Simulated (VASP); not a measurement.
Write the native input for VASP 6.6.1 that does the following.

| Item | Value |
| --- | --- |
| Task | single point |
| Functional | HSE06 |
| Potentials or basis | VASP PAW PBE potentials, release 64 (Zn, S) |
| Cutoff | 520 eV |
| k mesh | 5 × 5 × 5 |
| Occupations | fermi-dirac, width 0.05 eV |
| Spin | no spin polarisation |
| Dipole correction | no |
| Grid for exact exchange (PRECFOCK) | Normal |
| Further INCAR settings | ALGO = Normal; EDIFF = 1e-06; NBANDS = 16 |
| Share of exact exchange | 0.25 |
| Screening parameter | 0.2079 1/Å |

Crystal: ZnS.

```xyz
2
Lattice="0.0000 2.7133 2.7133 2.7133 0.0000 2.7133 2.7133 2.7133 0.0000" Properties=species:S:1:pos:R:3 pbc="T T T"
Zn    4.0700    4.0700    4.0700
S     0.0000    0.0000    0.0000
```

The input as run:

POSCAR

```
ZnS
1.0
    0.0000000000      2.7133027947      2.7133027947
    2.7133027947      0.0000000000      2.7133027947
    2.7133027947      2.7133027947      0.0000000000
Zn S
1 1
Direct
    0.7500000000      0.7500000000      0.7500000000
    0.0000000000      0.0000000000      0.0000000000
```

INCAR.step1

```
SYSTEM = ZnS
PREC     = Accurate       ! precision mode
ENCUT    = 520            ! plane-wave cutoff, eV
EDIFF    = 1E-5           ! SCF threshold, eV
ISMEAR   = -1             ! smearing method
SIGMA    = 0.05           ! smearing width, eV
LREAL    = .False.        ! projectors in reciprocal space
LASPH    = .True.         ! aspherical terms in the spheres
NELM     = 100            ! most SCF steps
ALGO     = Normal         ! electronic algorithm
ISIF     = 2              ! what is computed and relaxed
LWAVE    = .True.         ! write WAVECAR
NBANDS   = 16             ! bands
GGA      = PE             ! functional
```

INCAR.step2

```
SYSTEM = ZnS
PREC     = Accurate       ! precision mode
ENCUT    = 520            ! plane-wave cutoff, eV
EDIFF    = 1E-6           ! SCF threshold, eV
ISMEAR   = -1             ! smearing method
SIGMA    = 0.05           ! smearing width, eV
LREAL    = .False.        ! projectors in reciprocal space
LASPH    = .True.         ! aspherical terms in the spheres
NELM     = 100            ! most SCF steps
ALGO     = Normal         ! electronic algorithm
ISIF     = 2              ! what is computed and relaxed
LWAVE    = .False.        ! write WAVECAR
LCHARG   = .True.         ! write CHGCAR
GGA      = PE             ! functional
LHFCALC  = .True.         ! exact exchange
HFSCREEN = 0.2079         ! screening, 1/A
PRECFOCK = Normal       
LELF     = .True.         ! ELF
LVHAR    = .True.       
NBANDS   = 16             ! bands
ISTART   = 1
```

KPOINTS

```
regular mesh
0
Gamma
  5 5 5
  0 0 0
```

Potentials or basis: VASP PAW PBE potentials, release 64 (Zn, S).

Command:

```bash
$ cat potpaw_PBE.64/Zn/POTCAR potpaw_PBE.64/S/POTCAR > POTCAR
$ cp INCAR.step1 INCAR
$ mpirun -np 1 vasp_std > vasp.out
$ cp INCAR.step2 INCAR
$ mpirun -np 1 vasp_std > vasp.out
```

Results of the run:

* Pressure: 0.0 GPa
* Band gap on the k mesh: 3.27 eV

Caveat: the PAW data sets were made with another functional, which shifts forces and pressure a little.

Wall time 17 min on 1 thread of AMD EPYC 7R13 Processor (Zen 3), with other jobs on the host, peak memory 0.25 GiB.
